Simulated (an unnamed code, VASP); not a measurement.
**GaSb: VASP beside the unnamed code**

```
CELL_PARAMETERS angstrom
0.00000 2.94472 2.94472
2.94472 0.00000 2.94472
2.94472 2.94472 0.00000
ATOMIC_POSITIONS crystal
Ga 0.00000 0.00000 0.00000
Sb 0.25000 0.25000 0.25000
```

Change from the starting cell: species swapped into the GaP type (F-43m, No. 216).

Alike in both runs: task relaxation of cell and atoms; functional PBE; k mesh 6 × 6 × 6; occupations gaussian, width 0.2 eV; no spin polarisation.

```csv
,VASP,unnamed code
version,VASP 6.6.1,unnamed code
potentials or method,"VASP PAW PBE potentials, release 64 (Ga_d, Sb), cutoff 600 eV","scalar-relativistic, plane waves, PAW"
valence electrons in the cell,18,28
```

```tsv
	VASP	unnamed code	unnamed code less VASP
gap on the k mesh at the Fermi level, each at its own relaxed structure (eV)	none	none	-
relaxed volume (Å³/atom)	30.04	29.90	-0.143
relaxed cell length with the largest relative difference (Å)	4.396	4.389	-0.0070
```

A gap of «none» marks a metal or a gap that the smearing closes. VASP's potentials hold 18 valence electrons a cell and the unnamed code's 28, so a difference there can come from the potentials and not from the codes.

Neither program's run includes spin-orbit coupling. Noted on VASP's run: the volume moved by over 15 %.

Run times:

- unnamed code: 6.6 s of wall time on 1 thread of an Intel Xeon 6975P-C (Granite Rapids), started by `dft run input.yaml --threads 1 --pin off --max-ram 2560MiB --backend cpu --events-out ev --progress --plain --runs-dir out`.

Each run was timed once on a shared host, so it is rough. The unnamed code's time covers its whole relaxation, of 4 steps. The unnamed code was a development build.
